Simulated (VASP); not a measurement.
# Sn6Ge (P-31m) in VASP: single point with PBE

Aim: the single point of Sn6Ge with PBE.

All numbers are computed with VASP 6.6.1; they aren't measurements. Logs are shortened: lines on timing, memory, paths and dates and some standing lists are left out, and cuts for length are marked.

## (1) The cell of the first run

The structure is trigonal, space group P-31m (No. 162). The conventional cell has a = 6.128 Å, b = 6.128 Å, c = 6.117 Å, α = 90.00°, β = 90.00°, γ = 120.00°. Sn (site symmetry m) has 1 Ge at 2.84 Å and 7 Sn at 3.09 to 3.44 Å within 3.7 Å. Within 3.7 Å of Ge (site symmetry -3m) lie 6 Sn at 2.84 Å.

The cell was generated, and may not be a known phase.

## (2) Single point, PBE

INCAR reads:

```
SYSTEM = Sn6Ge
PREC = Accurate
ENCUT = 520
EDIFF = 1E-6
ISMEAR = 0
SIGMA = 0.1
LREAL = .False.
LASPH = .True.
NELM = 100
ALGO = Fast
ISIF = 2
LWAVE = .False.
LCHARG = .False.
GGA = PE
NBANDS = 58
```

KPOINTS reads:

```
regular mesh
0
Gamma
  6 6 6
  0 0 0
```

POSCAR reads:

```
Sn6Ge
1.0
    6.1280240463      0.0000000000      0.0000000000
   -3.0640120232      5.3070244991      0.0000000000
    0.0000000000      0.0000000000      6.1171284223
Sn Ge
6 1
Direct
    0.6347813408      0.6347813408      0.2865191679
    0.0000000000      0.6347813408      0.7134808321
    0.6347813408      0.0000000000      0.7134808321
    0.3652186592      0.3652186592      0.7134808321
    0.0000000000      0.3652186592      0.2865191679
    0.3652186592      0.0000000000      0.2865191679
    0.0000000000      0.0000000000      0.0000000000
```

Potentials or basis: VASP PAW PBE potentials, release 64 (Sn_d, Ge_d).

The run is started by

```bash
cat potpaw_PBE.64/Sn_d/POTCAR potpaw_PBE.64/Ge_d/POTCAR > POTCAR
mpirun -np 1 vasp_std > vasp.out
```

OUTCAR:

```text
SYSTEM = Sn6Ge
   PREC = Accurate
   ENCUT = 520
   EDIFF = 1E-6
   ISMEAR = 0
   LREAL = .False.
   LASPH = .True.
   NELM = 100
   ISIF = 2
   GGA = PE

 ion  position               nearest neighbor table
   1  0.635  0.635  0.287-   7 2.84   4 3.09   5 3.38   6 3.38   5 3.38   6 3.38   2 3.44   3 3.44

   2  0.000  0.635  0.713-   7 2.84   5 3.09   3 3.38   4 3.38   3 3.38   4 3.38   6 3.44   1 3.44

   3  0.635  0.000  0.713-   7 2.84   6 3.09   2 3.38   2 3.38   4 3.38   4 3.38   5 3.44   1 3.44

   4  0.365  0.365  0.713-   7 2.84   1 3.09   2 3.38   3 3.38   2 3.38   3 3.38   5 3.44   6 3.44

   5  0.000  0.365  0.287-   7 2.84   2 3.09   6 3.38   1 3.38   6 3.38   1 3.38   3 3.44   4 3.44

   6  0.365  0.000  0.287-   7 2.84   3 3.09   5 3.38   5 3.38   1 3.38   1 3.38   2 3.44   4 3.44

   7  0.000  0.000  0.000-   1 2.84   4 2.84   3 2.84   6 2.84   2 2.84   5 2.84

  LATTYP: Found a hexagonal cell.
 ALAT       =     6.1280240463
 C/A-ratio  =     0.9982220004

  Lattice vectors:

 A1 = (   6.1280240463,   0.0000000000,   0.0000000000)
 A2 = (  -3.0640120232,   5.3070244991,   0.0000000000)
 A3 = (   0.0000000000,   0.0000000000,   6.1171284223)

Analysis of symmetry for initial positions (statically):
=====================================================================
 Subroutine PRICEL returns:
 Original cell was already a primitive cell.

 Routine SETGRP: Setting up the symmetry group for a
 hexagonal supercell.

 Subroutine GETGRP returns: Found 12 space group operations
 (whereof 12 operations were pure point group operations)
 out of a pool of 24 trial point group operations.

The static configuration has the point symmetry D_3d.

Analysis of symmetry for dynamics (positions and initial velocities):
=====================================================================
 Subroutine PRICEL returns:
 Original cell was already a primitive cell.

 Routine SETGRP: Setting up the symmetry group for a
 hexagonal supercell.

 Subroutine GETGRP returns: Found 12 space group operations
 (whereof 12 operations were pure point group operations)
 out of a pool of 24 trial point group operations.

The dynamic configuration has the point symmetry D_3d.

 Subroutine INISYM returns: Found 12 space group operations
 (whereof 12 operations are pure point group operations),
 and found     1 'primitive' translations

----------------------------------------------------------------------------------------

                                     Primitive cell

  volume of cell :     198.9386

  direct lattice vectors                    reciprocal lattice vectors
     6.128024046  0.000000000  0.000000000     0.163184738  0.094214753  0.000000000
    -3.064012023  5.307024499  0.000000000     0.000000000  0.188429505  0.000000000
     0.000000000  0.000000000  6.117128422     0.000000000  0.000000000  0.163475397

  length of vectors
     6.128024046  6.128024046  6.117128422     0.188429505  0.188429505  0.163475397

  position of ions in fractional coordinates (direct lattice)
     0.634781341  0.634781341  0.286519168
     0.000000000  0.634781341  0.713480832
     0.634781341  0.000000000  0.713480832
     0.365218659  0.365218659  0.713480832
     0.000000000  0.365218659  0.286519168
     0.365218659  0.000000000  0.286519168
     0.000000000  0.000000000  0.000000000

  ion indices of the primitive-cell ions
   primitive index   ion index
                 1           1
                 2           2
                 3           3
                 4           4
                 5           5
                 6           6
                 7           7

----------------------------------------------------------------------------------------

 KPOINTS: regular mesh

Automatic generation of k-mesh.
 Grid dimensions read from file:
 generate k-points for:    6    6    6

 Generating k-lattice:

  Cartesian coordinates                     Fractional coordinates (reciprocal lattice)
     0.027197456  0.015702459  0.000000000     0.166666667 -0.000000000  0.000000000
     0.000000000  0.031404918  0.000000000     0.000000000  0.166666667  0.000000000
     0.000000000  0.000000000  0.027245900     0.000000000  0.000000000  0.166666667

  Length of vectors
     0.031404918  0.031404918  0.027245900

  Shift w.r.t. Gamma in fractional coordinates (k-lattice)
     0.000000000  0.000000000  0.000000000

 Subroutine IBZKPT returns following result:
 ===========================================

 Found     34 irreducible k-points:

 Following reciprocal coordinates:
            Coordinates               Weight
  0.000000  0.000000  0.000000      1.000000
  0.166667  0.000000  0.000000      6.000000
  0.333333 -0.000000  0.000000      6.000000
  0.500000  0.000000  0.000000      3.000000
  0.166667  0.166667  0.000000      6.000000
  0.333333  0.166667  0.000000     12.000000
[... 16 lines left out ...]
 -0.166667  0.333333  0.333333      6.000000
  0.333333  0.166667  0.333333     12.000000
 [... further k-points ...]
   k-points           NKPTS =     34   k-points in BZ     NKDIM =     34   number of bands    NBANDS=     58
   number of dos      NEDOS =    301   number of ions     NIONS =      7
   total plane-waves  NPLWV = 110592
   dimension x,y,z NGX =    48 NGY =   48 NGZ =   48
   dimension x,y,z NGXF=    96 NGYF=   96 NGZF=   96
   ions per type =               6   1
   NGX,Y,Z   is equivalent  to a cutoff of  13.02, 13.02, 13.05 a.u.
   NGXF,Y,Z  is equivalent  to a cutoff of  26.04, 26.04, 26.09 a.u.
 SYSTEM =  Sn6Ge
   PREC   = accura    normal or accurate (medium, high low for compatibility)
   ISTART =      0    job   : 0-new  1-cont  2-samecut
   ICHARG =      2    charge: 1-file 2-atom 10-const
   ISPIN  =      1    spin polarized calculation?
   LNONCOLLINEAR =      F non collinear calculations
   LSORBIT =      F    spin-orbit coupling
   LASPH  =      T    aspherical Exc in radial PAW
   ENCUT  =  520.0 eV  38.22 Ry    6.18 a.u.  11.39 11.39 11.37*2*pi/ulx,y,z
   NELM   =    100;   NELMIN=  2; NELMDL= -5     # of ELM steps
   EDIFF  = 0.1E-05   stopping-criterion for ELM
   LREAL  =      F    real-space projection
   EDIFFG = 0.1E-04   stopping-criterion for IOM
   NSW    =      0    number of steps for IOM
   IBRION =     -1    ionic relax: 0-MD 1-quasi-New 2-CG
   NFREE  =      0    steps in history (QN), initial steepest desc. (CG)
   ISIF   =      2    stress and relaxation
   ISYM   =      2    0-nonsym 1-usesym 2-fastsym
   POTIM  = 0.5000    time-step for ionic-motion
   TEBEG  =    0.0;   TEEND  =   0.0 temperature during run
   PSTRESS=    0.0 pullay stress
   NELECT =      98.0000    total number of electrons
   NUPDOWN=      -1.0000    fix difference up-down
   EMIN   =  10.00;   EMAX   =-10.00  energy-range for DOS
   EFERMI =   0.00;   METHOD = LEGACY
   ISMEAR =     0;   SIGMA  =   0.10  broadening in eV -4-tet -1-fermi 0-gaus
   EFERMI_NEDOS =   21; number of points for ismear=-14 and -15
   IALGO  =     68    algorithm
   IMIX   =      4    mixing-type and parameters
     AMIX     =   0.40;   BMIX     =  1.00
     AMIX_MAG =   1.60;   BMIX_MAG =  1.00
  volume/ion in A,a.u.               =      28.42       191.79
  Fermi-wavevector in a.u.,A,eV,Ry     =   1.292936  2.443295 22.744646  1.671684
  Thomas-Fermi vector in A             =   2.424613
   LORBIT       =      0    0 simple, 1 ext, 2 COOP (PROOUT), +10 PAW based schemes
   GGA     = PE    functional components
   LHFCALC =     F    Hartree Fock is set to
   AEXX    =    0.0000 exact exchange contribution
   IVDW    =     0    specifies the selected vdW correction
   LEPSILON=     F    determine dielectric tensor
   LRPA    =     F    only Hartree local field effects (RPA)
 non-spin polarized calculation
 RMM-DIIS sequential band-by-band and
 Gauss-broadening in eV      SIGMA  =   0.10
  energy-cutoff  :      520.00
  volume of cell :      198.94
 maximum number of plane-waves:      5384
 NGX is ok and might be reduce to    48

 number of electron      97.9999938 magnetization

 Free energy of the ion-electron system (eV)
  ---------------------------------------------------
  ext. energy  EPLUGINS =         0.00000000
  ---------------------------------------------------
  free energy    TOTEN  =       -26.55965066 eV

  energy without entropy =      -26.54498599  energy(sigma->0) =      -26.55231833

 E-fermi :   6.8639     XC(G=0):  -9.9675

 val. band max:        6.8545847223   @ k =  -0.1667   0.3333   0.3333
 cond. band min:       6.9185094871   @ k =   0.5000   0.0000   0.1667
 fundamental gap:      0.0639247648
 Fermi energy:         6.8639240339

 k-point     1 :       0.0000    0.0000    0.0000
  band No.  band energies     occupation
      1     -17.6229      2.00000
      2     -17.6229      2.00000
      3     -17.6007      2.00000
      4     -17.6007      2.00000
      5     -17.5996      2.00000
      6     -14.6604      2.00000
[... 50 lines left out ...]
     57      11.9243      0.00000
     58      12.5096      0.00000

 k-point     2 :       0.1667    0.0000    0.0000
  band No.  band energies     occupation
      1     -17.6229      2.00000
      2     -17.6229      2.00000
      3     -17.6008      2.00000
      4     -17.6007      2.00000
      5     -17.5996      2.00000
      6     -14.6612      2.00000
[... 50 lines left out ...]
     57      10.7681      0.00000
     58      11.4155      0.00000

 k-point     3 :       0.3333   -0.0000    0.0000
  band No.  band energies     occupation
      1     -17.6229      2.00000
      2     -17.6229      2.00000
      3     -17.6008      2.00000
      4     -17.6008      2.00000
      5     -17.5996      2.00000
      6     -14.6679      2.00000
[... 1216 lines left out ...]
      3     -17.6008      2.00000
      4     -17.6008      2.00000
      5     -17.5996      2.00000
      6     -14.6615      2.00000
[... 50 lines left out ...]
     57       9.9691      0.00000
     58      11.0778      0.00000

 k-point    24 :       0.3333    0.1667    0.3333
  band No.  band energies     occupation
      1     -17.6229      2.00000
      2     -17.6228      2.00000
      3     -17.6008      2.00000
      4     -17.6008      2.00000
      5     -17.5996      2.00000
      6     -14.6704      2.00000
[... 50 lines left out ...]
     57       9.9890      0.00000
     58      10.2851      0.00000

 [... further k-points ...]

------------------------ aborting loop because EDIFF is reached ----------------------------------------

  FORCE on cell =-STRESS in cart. coord.  units (eV):
  Direction    XX          YY          ZZ          XY          YZ          ZX
  --------------------------------------------------------------------------------------
  -------------------------------------------------------------------------------------
  Total       -0.1697323     -0.1697323     -0.1411866      0.0000000      0.0000000      0.0000000
  in kB       -1.3669607     -1.3669607     -1.1370637      0.0000000      0.0000000      0.0000000
  external PRESSURE =      -1.2903284 kB  Pullay stress =       0.0000000 kB

 VOLUME and BASIS-vectors are now :
 -----------------------------------------------------------------------------
  energy-cutoff  :      520.00
  volume of cell :      198.94
      direct lattice vectors                 reciprocal lattice vectors
     6.128024046  0.000000000  0.000000000     0.163184738  0.094214753  0.000000000
    -3.064012023  5.307024499  0.000000000     0.000000000  0.188429505  0.000000000
     0.000000000  0.000000000  6.117128422     0.000000000  0.000000000  0.163475397

 POSITION                                       TOTAL-FORCE (eV/Angst)
 -----------------------------------------------------------------------------------
      1.94498      3.36880      1.75267         0.002259      0.003913      0.000522
     -1.94498      3.36880      4.36445        -0.002259      0.003913     -0.000522
      3.88996      0.00000      4.36445         0.004518     -0.000000     -0.000522
      1.11903      1.93822      4.36445        -0.002259     -0.003913     -0.000522
     -1.11903      1.93822      1.75267         0.002259     -0.003913      0.000522
      2.23807      0.00000      1.75267        -0.004518      0.000000      0.000522
      0.00000      0.00000      0.00000        -0.000000     -0.000000     -0.000000
 -----------------------------------------------------------------------------------
    total drift:                               -0.000000     -0.000000     -0.000000

  FREE ENERGIE OF THE ION-ELECTRON SYSTEM (eV)
  ---------------------------------------------------
  free  energy   TOTEN  =       -26.5596506620 eV

  energy  without entropy=      -26.5449859896  energy(sigma->0) =      -26.55231833
```

Wall time 13 min (1 thread of Intel Xeon 6975P-C (Granite Rapids), shared host); peak memory 0.51 GiB.

Results:

```
Free energy            : -26.5597 eV
Pressure               : -0.1 GPa
Largest force          : 0.005 eV/Å
Band gap on the k mesh : zero (bands 49 and 50 overlap by 2.08 eV)
```

Forces on the atoms (eV/Å):
```
Sn   0.002  0.004  0.001
Sn  -0.002  0.004 -0.001
Sn   0.005  0.000 -0.001
Sn  -0.002 -0.004 -0.001
Sn   0.002 -0.004  0.001
Sn  -0.005  0.000  0.001
Ge   0.000  0.000  0.000
```

Caveat: spin-orbit coupling is left out, which moves the levels of the heavy elements.

The gap in the log of VASP goes by the Fermi energy; the results here count the filled bands.